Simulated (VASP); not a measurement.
# Lu2SiO (P-3m1) in VASP: single point with PBE

Aim: the single point of Lu2SiO with PBE.

Program: VASP 6.6.1. These are calculated values, not measurements. Logs are shortened: lines on timing, memory, paths and dates and some standing lists are left out, and cuts for length are marked.

## Step 1: The cell of the first run

It takes space group P-3m1 (No. 164, trigonal). Conventional cell: a = 3.379 Å, b = 3.379 Å, c = 6.982 Å, α = 90.00°, β = 90.00°, γ = 120.00°. Within 3.2 Å of Lu (site symmetry 3m) lie 3 O at 2.41 Å and 3 Si at 2.85 Å. Within 3.8 Å of Si (site symmetry -3m) lie 6 Lu at 2.85 Å and 6 Si at 3.38 Å and 2 O at 3.49 Å. Within 3.2 Å of O (site symmetry -3m) lie 6 Lu at 2.41 Å.

## Step 2: Single point, PBE

The input, INCAR:

```
PREC = Accurate
ENCUT = 600
EDIFF = 1E-6
ISMEAR = 0
SIGMA = 0.15
LREAL = False
LASPH = True
NELM = 120
ALGO = Normal
ISIF = 2
LWAVE = False
LCHARG = True
GGA = PE
LELF = True
LVHAR = True
NBANDS = 38
GGA_COMPAT = False
```

The input, KPOINTS:

```
Automatic mesh
0
Gamma
  5 5 3
```

The input, POSCAR:

```
Lu2SiO
1.0
    3.3789963389      0.0000000000      0.0000000000
   -1.6894981695      2.9262966688      0.0000000000
    0.0000000000      0.0000000000      6.9820410869
Lu Si O
2 1 1
Direct
    0.6666666667      0.3333333333      0.7984006617
    0.3333333333      0.6666666667      0.2015993383
    0.0000000000      0.0000000000      0.5000000000
    0.0000000000      0.0000000000      0.0000000000
```

Potentials or basis: VASP PAW PBE potentials, release 64 (Lu, Si, O).

On the command line:

```console
$ cat potpaw_PBE.64/Lu/POTCAR potpaw_PBE.64/Si/POTCAR potpaw_PBE.64/O/POTCAR > POTCAR
$ mpirun -np 1 vasp_std > vasp.out
```

OUTCAR:

```text
PREC = Accurate
   ENCUT = 600
   EDIFF = 1E-6
   ISMEAR = 0
   LREAL = False
   LASPH = True
   NELM = 120
   ISIF = 2
   GGA = PE

 ion  position               nearest neighbor table
   1  0.667  0.333  0.798-   4 2.41   4 2.41   4 2.41   3 2.85   3 2.85   3 2.85   2 3.43   2 3.43
                             2 3.43
   2  0.333  0.667  0.202-   4 2.41   4 2.41   4 2.41   3 2.85   3 2.85   3 2.85   1 3.43   1 3.43
                             1 3.43
   3  0.000  0.000  0.500-   1 2.85   2 2.85   1 2.85   2 2.85   1 2.85   2 2.85
   4  0.000  0.000  0.000-   1 2.41   2 2.41   1 2.41   2 2.41   1 2.41   2 2.41

  LATTYP: Found a hexagonal cell.
 ALAT       =     3.3789963389
 C/A-ratio  =     2.0663062006

  Lattice vectors:

 A1 = (   3.3789963389,   0.0000000000,   0.0000000000)
 A2 = (  -1.6894981695,   2.9262966688,   0.0000000000)
 A3 = (   0.0000000000,   0.0000000000,   6.9820410869)

Analysis of symmetry for initial positions (statically):
=====================================================================
 Subroutine PRICEL returns:
 Original cell was already a primitive cell.

 Routine SETGRP: Setting up the symmetry group for a
 hexagonal supercell.

 Subroutine GETGRP returns: Found 12 space group operations
 (whereof 12 operations were pure point group operations)
 out of a pool of 24 trial point group operations.

The static configuration has the point symmetry D_3d.

Analysis of symmetry for dynamics (positions and initial velocities):
=====================================================================
 Subroutine PRICEL returns:
 Original cell was already a primitive cell.

 Routine SETGRP: Setting up the symmetry group for a
 hexagonal supercell.

 Subroutine GETGRP returns: Found 12 space group operations
 (whereof 12 operations were pure point group operations)
 out of a pool of 24 trial point group operations.

The dynamic configuration has the point symmetry D_3d.

 Subroutine INISYM returns: Found 12 space group operations
 (whereof 12 operations are pure point group operations),
 and found     1 'primitive' translations

----------------------------------------------------------------------------------------

                                     Primitive cell

  volume of cell :      69.0380

  direct lattice vectors                    reciprocal lattice vectors
     3.378996339  0.000000000  0.000000000     0.295945867  0.170864426  0.000000000
    -1.689498169  2.926296669  0.000000000     0.000000000  0.341728852  0.000000000
     0.000000000  0.000000000  6.982041087     0.000000000  0.000000000  0.143224594

  length of vectors
     3.378996339  3.378996339  6.982041087     0.341728852  0.341728852  0.143224594

  position of ions in fractional coordinates (direct lattice)
     0.666666667  0.333333333  0.798400662
     0.333333333  0.666666667  0.201599338
     0.000000000  0.000000000  0.500000000
     0.000000000  0.000000000  0.000000000

  ion indices of the primitive-cell ions
   primitive index   ion index
                 1           1
                 2           2
                 3           3
                 4           4

----------------------------------------------------------------------------------------

 KPOINTS: Automatic mesh

Automatic generation of k-mesh.
 Grid dimensions read from file:
 generate k-points for:    5    5    3

 Generating k-lattice:

  Cartesian coordinates                     Fractional coordinates (reciprocal lattice)
     0.059189173  0.034172885  0.000000000     0.200000000  0.000000000  0.000000000
     0.000000000  0.068345770  0.000000000     0.000000000  0.200000000  0.000000000
     0.000000000  0.000000000  0.047741531     0.000000000  0.000000000  0.333333333

  Length of vectors
     0.068345770  0.068345770  0.047741531

  Shift w.r.t. Gamma in fractional coordinates (k-lattice)
     0.000000000  0.000000000  0.000000000

 Subroutine IBZKPT returns following result:
 ===========================================

 Found     12 irreducible k-points:

 Following reciprocal coordinates:
            Coordinates               Weight
  0.000000  0.000000  0.000000      1.000000
  0.200000  0.000000  0.000000      6.000000
  0.400000 -0.000000  0.000000      6.000000
  0.200000  0.200000  0.000000      6.000000
  0.400000  0.200000  0.000000      6.000000
  0.000000  0.000000  0.333333      2.000000
  0.200000  0.000000  0.333333      6.000000
  0.000000  0.200000  0.333333      6.000000
  0.400000 -0.000000  0.333333      6.000000
  0.000000  0.400000  0.333333      6.000000
  0.200000  0.200000  0.333333     12.000000
  0.400000  0.200000  0.333333     12.000000
   k-points           NKPTS =     12   k-points in BZ     NKDIM =     12   number of bands    NBANDS=     38
   number of dos      NEDOS =    301   number of ions     NIONS =      4
   total plane-waves  NPLWV =  43904
   dimension x,y,z NGX =    28 NGY =   28 NGZ =   56
   dimension x,y,z NGXF=    56 NGYF=   56 NGZF=  112
   ions per type =               2   1   1
   NGX,Y,Z   is equivalent  to a cutoff of  13.78, 13.78, 13.33 a.u.
   NGXF,Y,Z  is equivalent  to a cutoff of  27.55, 27.55, 26.67 a.u.
 SYSTEM =  unknown system
   PREC   = accura    normal or accurate (medium, high low for compatibility)
   ISTART =      0    job   : 0-new  1-cont  2-samecut
   ICHARG =      2    charge: 1-file 2-atom 10-const
   ISPIN  =      1    spin polarized calculation?
   LNONCOLLINEAR =      F non collinear calculations
   LSORBIT =      F    spin-orbit coupling
   LASPH  =      T    aspherical Exc in radial PAW
   ENCUT  =  600.0 eV  44.10 Ry    6.64 a.u.   6.75  6.75 13.94*2*pi/ulx,y,z
   NELM   =    120;   NELMIN=  2; NELMDL= -5     # of ELM steps
   EDIFF  = 0.1E-05   stopping-criterion for ELM
   LREAL  =      F    real-space projection
   EDIFFG = 0.1E-04   stopping-criterion for IOM
   NSW    =      0    number of steps for IOM
   IBRION =     -1    ionic relax: 0-MD 1-quasi-New 2-CG
   NFREE  =      0    steps in history (QN), initial steepest desc. (CG)
   ISIF   =      2    stress and relaxation
   ISYM   =      2    0-nonsym 1-usesym 2-fastsym
   POTIM  = 0.5000    time-step for ionic-motion
   TEBEG  =    0.0;   TEEND  =   0.0 temperature during run
   PSTRESS=    0.0 pullay stress
   NELECT =      60.0000    total number of electrons
   NUPDOWN=      -1.0000    fix difference up-down
   EMIN   =  10.00;   EMAX   =-10.00  energy-range for DOS
   EFERMI =   0.00;   METHOD = LEGACY
   ISMEAR =     0;   SIGMA  =   0.15  broadening in eV -4-tet -1-fermi 0-gaus
   EFERMI_NEDOS =   21; number of points for ismear=-14 and -15
   IALGO  =     38    algorithm
   IMIX   =      4    mixing-type and parameters
     AMIX     =   0.40;   BMIX     =  1.00
     AMIX_MAG =   1.60;   BMIX_MAG =  1.00
  volume/ion in A,a.u.               =      17.26       116.47
  Fermi-wavevector in a.u.,A,eV,Ry     =   1.562293  2.952305 33.208538  2.440759
  Thomas-Fermi vector in A             =   2.665233
   LORBIT       =      0    0 simple, 1 ext, 2 COOP (PROOUT), +10 PAW based schemes
   GGA     = PE    functional components
   LHFCALC =     F    Hartree Fock is set to
   AEXX    =    0.0000 exact exchange contribution
   IVDW    =     0    specifies the selected vdW correction
   LEPSILON=     F    determine dielectric tensor
   LRPA    =     F    only Hartree local field effects (RPA)
 non-spin polarized calculation
 Gauss-broadening in eV      SIGMA  =   0.15
  energy-cutoff  :      600.00
  volume of cell :       69.04
 maximum number of plane-waves:      2312
 NGX is ok and might be reduce to    28
   NGX = 13   NGY = 13   NGZ = 27

 number of electron      60.0000001 magnetization

 Free energy of the ion-electron system (eV)
  ---------------------------------------------------
  ext. energy  EPLUGINS =         0.00000000
  ---------------------------------------------------
  free energy    TOTEN  =       -25.17182515 eV

  energy without entropy =      -25.14173669  energy(sigma->0) =      -25.15678092

 E-fermi :   5.1447     XC(G=0): -11.5828

 val. band max:        5.0886605624   @ k =   0.2000   0.2000   0.3333
 cond. band min:       5.2187968127   @ k =   0.0000   0.0000   0.3333
 fundamental gap:      0.1301362502
 Fermi energy:         5.1447157810

 k-point     1 :       0.0000    0.0000    0.0000
  band No.  band energies     occupation
      1     -51.2548      2.00000
      2     -51.2355      2.00000
      3     -22.3604      2.00000
      4     -21.8928      2.00000
      5     -21.7391      2.00000
      6     -21.7391      2.00000
[... 30 lines left out ...]
     37       8.4870      0.00000
     38      10.3757      0.00000

 k-point     2 :       0.2000    0.0000    0.0000
  band No.  band energies     occupation
      1     -51.2434      2.00000
      2     -51.2274      2.00000
      3     -22.2985      2.00000
      4     -21.9622      2.00000
      5     -21.8911      2.00000
      6     -21.8587      2.00000
[... 30 lines left out ...]
     37       9.5259      0.00000
     38      10.0611      0.00000

 k-point     3 :       0.4000   -0.0000    0.0000
  band No.  band energies     occupation
      1     -51.2238      2.00000
      2     -51.2155      2.00000
      3     -22.3532      2.00000
      4     -22.2066      2.00000
      5     -22.0207      2.00000
      6     -21.8887      2.00000
[... 30 lines left out ...]
     37      10.4876      0.00000
     38      10.7077      0.00000

 k-point     4 :       0.2000    0.2000    0.0000
  band No.  band energies     occupation
      1     -51.2278      2.00000
      2     -51.2175      2.00000
      3     -22.2780      2.00000
      4     -22.1117      2.00000
      5     -22.0367      2.00000
      6     -21.8920      2.00000
[... 30 lines left out ...]
     37      10.5532      0.00000
     38      11.1403      0.00000

 k-point     5 :       0.4000    0.2000    0.0000
  band No.  band energies     occupation
      1     -51.2166      2.00000
      2     -51.2128      2.00000
      3     -22.3259      2.00000
      4     -22.1864      2.00000
      5     -22.0270      2.00000
      6     -21.9948      2.00000
[... 30 lines left out ...]
     37      10.3198      0.00000
     38      11.6192      0.00000

 k-point     6 :       0.0000    0.0000    0.3333
  band No.  band energies     occupation
      1     -51.2546      2.00000
      2     -51.2357      2.00000
      3     -22.3443      2.00000
      4     -21.9116      2.00000
      5     -21.7385      2.00000
      6     -21.7385      2.00000
[... 30 lines left out ...]
     37       8.8004      0.00000
     38      10.0517      0.00000

 k-point     7 :       0.2000    0.0000    0.3333
  band No.  band energies     occupation
      1     -51.2433      2.00000
      2     -51.2276      2.00000
      3     -22.2883      2.00000
      4     -21.9723      2.00000
      5     -21.8867      2.00000
      6     -21.8645      2.00000
[... 30 lines left out ...]
     37       9.3345      0.00000
     38       9.6320      0.00000

 k-point     8 :       0.0000    0.2000    0.3333
  band No.  band energies     occupation
      1     -51.2433      2.00000
      2     -51.2276      2.00000
      3     -22.2892      2.00000
      4     -21.9662      2.00000
      5     -21.8951      2.00000
      6     -21.8612      2.00000
[... 30 lines left out ...]
     37       9.2229      0.00000
     38       9.8471      0.00000

 k-point     9 :       0.4000   -0.0000    0.3333
  band No.  band energies     occupation
      1     -51.2237      2.00000
      2     -51.2155      2.00000
      3     -22.3533      2.00000
      4     -22.2128      2.00000
      5     -22.0113      2.00000
      6     -21.8915      2.00000
[... 30 lines left out ...]
     37      10.8036      0.00000
     38      10.8333      0.00000

 k-point    10 :       0.0000    0.4000    0.3333
  band No.  band energies     occupation
      1     -51.2237      2.00000
      2     -51.2155      2.00000
      3     -22.3556      2.00000
      4     -22.2093      2.00000
      5     -22.0114      2.00000
      6     -21.8926      2.00000
[... 30 lines left out ...]
     37      10.7945      0.00000
     38      11.3573      0.00000

 k-point    11 :       0.2000    0.2000    0.3333
  band No.  band energies     occupation
      1     -51.2277      2.00000
      2     -51.2176      2.00000
      3     -22.2785      2.00000
      4     -22.1167      2.00000
      5     -22.0268      2.00000
      6     -21.8971      2.00000
[... 30 lines left out ...]
     37       9.9144      0.00000
     38      10.7454      0.00000

 k-point    12 :       0.4000    0.2000    0.3333
  band No.  band energies     occupation
      1     -51.2166      2.00000
      2     -51.2128      2.00000
      3     -22.3256      2.00000
      4     -22.1909      2.00000
      5     -22.0288      2.00000
      6     -21.9928      2.00000
[... 30 lines left out ...]
     37      10.2265      0.00000
     38      11.1710      0.00000

------------------------ aborting loop because EDIFF is reached ----------------------------------------

  FORCE on cell =-STRESS in cart. coord.  units (eV):
  Direction    XX          YY          ZZ          XY          YZ          ZX
  --------------------------------------------------------------------------------------
  -------------------------------------------------------------------------------------
  Total        0.2754755      0.2754755      0.4938925     -0.0000000     -0.0000000      0.0000000
  in kB        6.3930046      6.3930046     11.4618442     -0.0000000     -0.0000000      0.0000000
  external PRESSURE =       8.0826178 kB  Pullay stress =       0.0000000 kB

 VOLUME and BASIS-vectors are now :
 -----------------------------------------------------------------------------
  energy-cutoff  :      600.00
  volume of cell :       69.04
      direct lattice vectors                 reciprocal lattice vectors
     3.378996339  0.000000000  0.000000000     0.295945867  0.170864426  0.000000000
    -1.689498169  2.926296669  0.000000000     0.000000000  0.341728852  0.000000000
     0.000000000  0.000000000  6.982041087     0.000000000  0.000000000  0.143224594

 POSITION                                       TOTAL-FORCE (eV/Angst)
 -----------------------------------------------------------------------------------
      1.68950      0.97543      5.57447         0.000000     -0.000000     -0.076498
     -0.00000      1.95086      1.40757        -0.000000      0.000000      0.076498
      0.00000      0.00000      3.49102        -0.000000     -0.000000      0.000000
      0.00000      0.00000      0.00000        -0.000000     -0.000000      0.000000
 -----------------------------------------------------------------------------------
    total drift:                                0.000000     -0.000000      0.000000

  FREE ENERGIE OF THE ION-ELECTRON SYSTEM (eV)
  ---------------------------------------------------
  free  energy   TOTEN  =       -25.1718251469 eV

  energy  without entropy=      -25.1417366910  energy(sigma->0) =      -25.15678092
```

Wall time 52 s (1 thread of Intel Xeon 8481C, shared host); peak memory 0.22 GiB.

Results:

```yaml
Free_energy: -25.1718 eV
Pressure: 0.8 GPa
Largest_force: 0.076 eV/Å
Band_gap_on_the_k_mesh: zero (bands 30 and 31 overlap by 1.51 eV)
```

Forces in eV/Å, atoms in the order of the input:
```
Lu   0.000  0.000 -0.076
Lu   0.000  0.000  0.076
Si   0.000  0.000  0.000
O    0.000  0.000  0.000
```

Stress tensor (GPa, compression positive):
```
0.64 0.00 0.00
0.00 0.64 0.00
0.00 0.00 1.15
```

Levels at points of the mesh, in eV from the Fermi level:
```csv
k point,band 27,band 28,band 29,band 30,band 31,band 32,band 33,band 34
"(0.00, 0.00, 0.00)",-4.72,-2.42,-1.36,1.46,1.69,1.78,1.78,1.94
```

Caveat: the k points lie up to 0.43 Å⁻¹ apart, too coarse for converged energies and pressures of a metal; spin-orbit coupling is left out, which moves the levels of the heavy elements.

The gap in the log of VASP goes by the Fermi energy; the results here count the filled bands.